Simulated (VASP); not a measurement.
# InAs in VASP: further runs

InAs is run at these levels: PBE+D3(BJ); tasks: single point.

Program: VASP 6.6.1. These are calculated values, not measurements. Logs are shortened: lines on timing, memory, paths and dates and some standing lists are left out, and cuts for length are marked.

### Step 1. The cell of the first run

The cell holds a slab with vacuum, 4 atoms: a = 4.335 Å, b = 4.335 Å, c = 18.839 Å, α = 90.00°, β = 90.00°, γ = 120.00°.

### Step 2. Single point, PBE+D3(BJ) (layers slid over each other)

Input file INCAR:

```
PREC = Accurate ; ENCUT = 400
EDIFF = 1E-6 ; ISMEAR = 0
SIGMA = 0.05 ; LREAL = F
LASPH = T ; NELM = 120
ALGO = Normal ; ISIF = 2
LWAVE = F ; LCHARG = F
LDIPOL = T ; IDIPOL = 3
DIPOL = 0.5 0.5 0.387 ; GGA = PE
IVDW = 12 ; NBANDS = 26
GGA_COMPAT = F ; NELMDL = -8
```

Input file KPOINTS:

```
Automatic mesh
0
Gamma
  6 6 1
```

Input file POSCAR:

```
InAs
1.0
    4.3353559979      0.0000000000      0.0000000000
   -2.1676779990      3.7545284287      0.0000000000
    0.0000000000      0.0000000000     18.8390615430
In As
2 2
Direct
    0.3333333333      0.6666666667      0.2744048986
    0.1111111111      0.8888888889      0.5350086850
    0.6666666667      0.3333333333      0.2388654015
    0.4444444444      0.5555555556      0.4994691880
```

Potentials or basis: VASP PAW PBE potentials, release 64 (In_d, As).

Started as:

```
$ cat potpaw_PBE.64/In_d/POTCAR potpaw_PBE.64/As/POTCAR > POTCAR
$ mpirun -np 1 vasp_std > vasp.out
```

OUTCAR:

```text
PREC = Accurate
   ENCUT = 400
   EDIFF = 1E-6
   ISMEAR = 0
   LREAL = F
   LASPH = T
   NELM = 120
   ISIF = 2
   GGA = PE
   IVDW = 12
   NELMDL = -8
 IVDW          = 12

 ion  position               nearest neighbor table
   1  0.333  0.667  0.274-   3 2.59   3 2.59   3 2.59
   2  0.111  0.889  0.535-   4 2.59   4 2.59   4 2.59
   3  0.667  0.333  0.239-   1 2.59   1 2.59   1 2.59
   4  0.444  0.556  0.499-   2 2.59   2 2.59   2 2.59

  LATTYP: Found a hexagonal cell.
 ALAT       =     4.3353559979
 C/A-ratio  =     4.3454474216

  Lattice vectors:

 A1 = (   4.3353559979,   0.0000000000,   0.0000000000)
 A2 = (  -2.1676779990,   3.7545284287,   0.0000000000)
 A3 = (   0.0000000000,   0.0000000000,  18.8390615430)

Analysis of symmetry for initial positions (statically):
=====================================================================
 Subroutine PRICEL returns:
 Original cell was already a primitive cell.

 Routine SETGRP: Setting up the symmetry group for a
 hexagonal supercell.

 Subroutine GETGRP returns: Found  2 space group operations
 (whereof  2 operations were pure point group operations)
 out of a pool of 24 trial point group operations.

The static configuration has the point symmetry C_1h.

Analysis of symmetry for dynamics (positions and initial velocities):
=====================================================================
 Subroutine PRICEL returns:
 Original cell was already a primitive cell.

 Routine SETGRP: Setting up the symmetry group for a
 hexagonal supercell.

 Subroutine GETGRP returns: Found  2 space group operations
 (whereof  2 operations were pure point group operations)
 out of a pool of 24 trial point group operations.

The dynamic configuration has the point symmetry C_1h.

 Subroutine INISYM returns: Found  2 space group operations
 (whereof  2 operations are pure point group operations),
 and found     1 'primitive' translations

----------------------------------------------------------------------------------------

                                     Primitive cell

  volume of cell :     306.6475

  direct lattice vectors                    reciprocal lattice vectors
     4.335355998  0.000000000  0.000000000     0.230661565  0.133172517  0.000000000
    -2.167677999  3.754528429  0.000000000     0.000000000  0.266345033  0.000000000
     0.000000000  0.000000000 18.839061543     0.000000000  0.000000000  0.053081200

[... 79 lines left out ...]
   IBRION =     -1    ionic relax: 0-MD 1-quasi-New 2-CG
   NFREE  =      0    steps in history (QN), initial steepest desc. (CG)
   ISIF   =      2    stress and relaxation
   ISYM   =      2    0-nonsym 1-usesym 2-fastsym
   POTIM  = 0.5000    time-step for ionic-motion
   TEBEG  =    0.0;   TEEND  =   0.0 temperature during run
   PSTRESS=    0.0 pullay stress
   NELECT =      36.0000    total number of electrons
   NUPDOWN=      -1.0000    fix difference up-down
   EMIN   =  10.00;   EMAX   =-10.00  energy-range for DOS
   EFERMI =   0.00;   METHOD = LEGACY
   ISMEAR =     0;   SIGMA  =   0.05  broadening in eV -4-tet -1-fermi 0-gaus
   EFERMI_NEDOS =   21; number of points for ismear=-14 and -15
   IALGO  =     38    algorithm
   IMIX   =      4    mixing-type and parameters
     AMIX     =   0.40;   BMIX     =  1.00
     AMIX_MAG =   1.60;   BMIX_MAG =  1.00
  volume/ion in A,a.u.               =      76.66       517.34
  Fermi-wavevector in a.u.,A,eV,Ry     =   0.801609  1.514821  8.742788  0.642577
  Thomas-Fermi vector in A             =   1.909128
   LORBIT       =      0    0 simple, 1 ext, 2 COOP (PROOUT), +10 PAW based schemes
   GGA     = PE    functional components
   LHFCALC =     F    Hartree Fock is set to
   AEXX    =    0.0000 exact exchange contribution
   IVDW    =    12    specifies the selected vdW correction
   LEPSILON=     F    determine dielectric tensor
   LRPA    =     F    only Hartree local field effects (RPA)
 non-spin polarized calculation
 Gauss-broadening in eV      SIGMA  =   0.05
  energy-cutoff  :      400.00
  volume of cell :      306.65
 maximum number of plane-waves:      5613
   NGX = 15   NGY = 15   NGZ = 61

 number of electron      36.0000001 magnetization

 dipolmoment           0.000000      0.000000     -0.160394 electrons x Angstroem

 Free energy of the ion-electron system (eV)
  ---------------------------------------------------
  ext. energy  EPLUGINS =         0.00000000
  ---------------------------------------------------
  free energy    TOTEN  =       -13.85095334 eV

  energy without entropy =      -13.84952944  energy(sigma->0) =      -13.85024139

 E-fermi :  -1.3011     XC(G=0):  -4.2266

 val. band max:       -1.3460473622   @ k =   0.0000   0.0000   0.0000
 cond. band min:      -1.2747335531   @ k =   0.0000   0.0000   0.0000
 fundamental gap:      0.0713138091
 Fermi energy:        -1.3010872912

 k-point     1 :       0.0000    0.0000    0.0000
  band No.  band energies     occupation
      1     -16.2356      2.00000
      2     -16.1220      2.00000
      3     -16.1212      2.00000
      4     -16.0367      2.00000
      5     -16.0350      2.00000
      6     -15.4292      2.00000
[... 366 lines left out ...]
     25       4.4046      0.00000
     26       4.7800      0.00000

------------------------ aborting loop because EDIFF is reached ----------------------------------------

 vacuum level on the upper side and lower side of the slab       (xc-potential included)        -0.871         0.782

 Edisp (eV)   -0.67853

 E8    (eV) :    -0.3211

  FORCE on cell =-STRESS in cart. coord.  units (eV):
  Direction    XX          YY          ZZ          XY          YZ          ZX
  --------------------------------------------------------------------------------------
  -------------------------------------------------------------------------------------
  Total       0.03510     0.03151    -0.74138    -0.00310     0.06798    -0.11774
  in kB       0.18337     0.16465    -3.87357    -0.01621     0.35518    -0.61518
  external pressure =       -1.18 kB  Pullay stress =        0.00 kB

 VOLUME and BASIS-vectors are now :
 -----------------------------------------------------------------------------
  energy-cutoff  :      400.00
  volume of cell :      306.65
      direct lattice vectors                 reciprocal lattice vectors
     4.335355998  0.000000000  0.000000000     0.230661565  0.133172517  0.000000000
    -2.167677999  3.754528429  0.000000000     0.000000000  0.266345033  0.000000000
     0.000000000  0.000000000 18.839061543     0.000000000  0.000000000  0.053081200

 POSITION                                       TOTAL-FORCE (eV/Angst)
 -----------------------------------------------------------------------------------
     -0.00000      2.50302      5.16953         0.011080     -0.006397      0.174715
     -1.44512      3.33736     10.07906         0.011561     -0.006675     -0.053750
      2.16768      1.25151      4.50000         0.016116     -0.009305     -0.017419
      0.72256      2.08585      9.40953        -0.038757      0.022376     -0.103546
 -----------------------------------------------------------------------------------
    total drift:                               -0.000281      0.000162     -0.000001

  FREE ENERGIE OF THE ION-ELECTRON SYSTEM (eV)
  ---------------------------------------------------
  free  energy   TOTEN  =       -14.5294868442 eV

  energy  without entropy=      -14.5280629436  energy(sigma->0) =      -14.52877489

 vacuum level on the upper side and lower side of the slab         2.334         4.121
```

OSZICAR:

```text
N       E                     dE             d eps       ncg     rms          rms(c)
DAV:   1     0.252282345503E+03    0.25228E+03   -0.13082E+04   716   0.948E+02
DAV:   2     0.960209055692E+01   -0.24268E+03   -0.23805E+03   790   0.269E+02
DAV:   3    -0.138410935970E+02   -0.23443E+02   -0.23324E+02   842   0.111E+02
[... 18 lines left out ...]
DAV:  22    -0.138509330120E+02   -0.67522E-04   -0.37416E-06   618   0.598E-03    0.110E-03
DAV:  23    -0.138509430426E+02   -0.10031E-04   -0.65667E-07   638   0.339E-03    0.120E-03
DAV:  24    -0.138509498503E+02   -0.68077E-05   -0.30320E-07   542   0.180E-03    0.111E-03
DAV:  25    -0.138509526984E+02   -0.28481E-05   -0.19907E-07   534   0.189E-03    0.268E-04
DAV:  26    -0.138509533366E+02   -0.63820E-06   -0.47392E-08   540   0.100E-03
   1 F= -.14529487E+02 E0= -.14528775E+02  d E =-.142390E-02
```

Wall time 2.4 min (1 thread of Intel Xeon 8481C, shared host); peak memory 0.34 GiB.

Results:

```
Free energy                : -14.5295 eV
Largest force              : 0.175 eV/Å
Band gap on the k mesh     : 0.07 eV
Dispersion energy per atom : -0.170 eV
```

Forces on the atoms (eV/Å):
```
In   0.011 -0.006  0.175
In   0.012 -0.007 -0.054
As   0.016 -0.009 -0.017
As  -0.039  0.022 -0.104
```

Caveat: the cell differs from its parent crystal (layers slid over each other); semilocal functionals underestimate gaps, and a narrow one can read as zero; spin-orbit coupling is left out, which moves the levels of the heavy elements.

### Step 3. Single point, PBE+D3(BJ) (layers slid over each other)

Input file INCAR:

```
SYSTEM = InAs
ALGO = Normal ; DIPOL = 0.5 0.5 0.398
EDIFF = 1E-6 ; ENCUT = 400
GGA = PE ; GGA_COMPAT = .FALSE.
IDIPOL = 3 ; ISIF = 2
ISMEAR = 0 ; IVDW = 12
LASPH = .TRUE. ; LCHARG = .TRUE.
LDIPOL = .TRUE. ; LELF = .TRUE.
LREAL = .FALSE. ; LVACPOTAV = .TRUE.
LVHAR = .TRUE. ; LWAVE = .FALSE.
NBANDS = 26 ; NELM = 120
NELMDL = -8 ; PREC = Accurate
SIGMA = 0.05
```

Input file KPOINTS:

```
k-points
0
G
  6 6 1
  0 0 0
```

Input file POSCAR:

```
InAs
1.0
    4.3353559979      0.0000000000      0.0000000000
   -2.1676779990      3.7545284287      0.0000000000
    0.0000000000      0.0000000000     18.8390615430
In As
2 2
Direct
    0.3333333333      0.6666666667      0.2744048986
    0.4444444444      0.5555555556      0.5562411651
    0.6666666667      0.3333333333      0.2388654015
    0.7777777778      0.2222222222      0.5207016681
```

Potentials or basis: VASP PAW PBE potentials, release 64 (In_d, As).

Started as:

```
$ cat potpaw_PBE.64/In_d/POTCAR potpaw_PBE.64/As/POTCAR > POTCAR
$ mpirun -np 1 vasp_std > vasp.out
```

Wall time 2.5 min (1 thread of Intel Xeon 8481C, shared host); peak memory 0.34 GiB.

It converged, with:

| Quantity | Value |
| --- | --- |
| Free energy | -14.4619 eV |
| Largest force | 0.089 eV/Å |
| Band gap on the k mesh | 0.10 eV |
| Dispersion energy per atom | -0.161 eV |

Forces on the atoms (eV/Å):
```
In   0.000  0.000  0.089
In   0.000  0.000 -0.017
As  -0.007  0.004 -0.009
As   0.007 -0.004 -0.063
```

Levels at points of the mesh, in eV from the valence-band top:
```tsv
k point	band 15	band 16	band 17	band 18	band 19	band 20	band 21	band 22
(0.00, 0.00, 0.00)	-0.75	-0.75	0.00	0.00	0.10	0.85	2.42	3.62
(0.50, 0.00, 0.00)	-1.99	-1.25	-1.23	-0.44	0.90	1.70	2.01	2.75
(0.50, 0.50, 0.00)	-1.99	-1.25	-1.24	-0.45	0.95	1.63	2.04	2.76
```

Caveat: the cell differs from its parent crystal (layers slid over each other); semilocal functionals underestimate gaps, and a narrow one can read as zero; spin-orbit coupling is left out, which moves the levels of the heavy elements.
